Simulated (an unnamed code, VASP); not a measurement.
Hf2TeW2S in VASP and in the unnamed code

Contents of INCAR:

```
SYSTEM = Hf2TeW2S
ALGO = Normal
EDIFF = 1E-6
ENCUT = 520
GGA = PE
ISIF = 2
ISMEAR = 0
LASPH = .TRUE.
LCHARG = .TRUE.
LELF = .TRUE.
LREAL = .FALSE.
LVHAR = .TRUE.
LWAVE = .FALSE.
NBANDS = 39
NELM = 100
PREC = Accurate
SIGMA = 0.1
```

KPOINTS

```
k-points
0
G
  6 6 2
  0 0 0
```

Contents of POSCAR:

```
Hf2TeW2S
1.0
    4.1112852100      0.0000000000      0.0000000000
   -2.0556426100      3.5604774400      0.0000000000
    0.0000000000      0.0000000000      9.0627062100
Hf Te W S
2 1 2 1
Direct
    0.3333333300      0.6666666700      0.8018371100
    0.6666666700      0.3333333300      0.1981628900
    0.0000000000      0.0000000000      0.0000000000
    0.3333333300      0.6666666700      0.2137937400
    0.6666666700      0.3333333300      0.7862062600
    0.0000000000      0.0000000000      0.5000000000
```

Input for the unnamed code:

```yaml
crystal:
  lattice:
    - [4.11128521, 0.0, 0.0]
    - [-2.05564261, 3.56047744, 0.0]
    - [0.0, 0.0, 9.06270621]
  atoms:
    - { symbol: Hf, position: [0.33333333, 0.66666667, 0.80183711] }
    - { symbol: Hf, position: [0.66666667, 0.33333333, 0.19816289] }
    - { symbol: Te, position: [0.0, 0.0, 0.0] }
    - { symbol: W, position: [0.33333333, 0.66666667, 0.21379374] }
    - { symbol: W, position: [0.66666667, 0.33333333, 0.78620626] }
    - { symbol: S, position: [0.0, 0.0, 0.5] }
basis:
  ecutwfc: 420
kpoints:
  mp_grid: { grid: [6, 6, 2] }
hamiltonian:
  xc: pbe
scf:
  occupations: { method: gaussian, width: 0.1 }
  lower_state_search: "off"
output:
  forces: true
  stress: true
  eigenvalues: true
```

Alike in both runs: task single point; functional PBE; k mesh 6 × 6 × 2; occupations gaussian, width 0.1 eV; no spin polarisation.

|  | VASP | unnamed code |
| --- | --- | --- |
| version | VASP 6.6.1 | unnamed code |
| potentials or method | VASP PAW PBE potentials, release 64 (Hf_pv, Te, W_sv, S) | scalar-relativistic, plane waves, PAW |
| plane-wave cutoff (eV) | 520 | 420 |
| valence electrons in the cell | 60 | 102 |

```tsv
	VASP	unnamed code	unnamed code less VASP
gap on the k mesh at the Fermi level (eV)	none	none	-
pressure (GPa)	16.8	16.8	+0.08
traceless stress, the component that is largest in VASP (GPa)	-29.30	-29.35	-0.046
rms of the force components (eV/Å)	0.503	0.497	-0.0058
```

Atom by atom the forces differ by 0.008 eV/Å (rms over components). A gap of «none» marks a metal or a gap that the smearing closes. VASP's potentials hold 60 valence electrons a cell and the unnamed code's 102, so a difference there can come from the potentials and not from the codes.

Neither program's run includes spin-orbit coupling.

How long it took:

- unnamed code: 12 s of wall time on 1 thread of an Intel Xeon at 2.5 GHz (Skylake/Cascade Lake), started by `dft run input.yaml --threads 1 --pin off --max-ram 2560MiB --backend cpu --events-out ev --progress --plain --runs-dir out`.

Each time is that of a single run on a shared host, so it is rough. A time includes anything else that the run computed. The unnamed code was a development build.
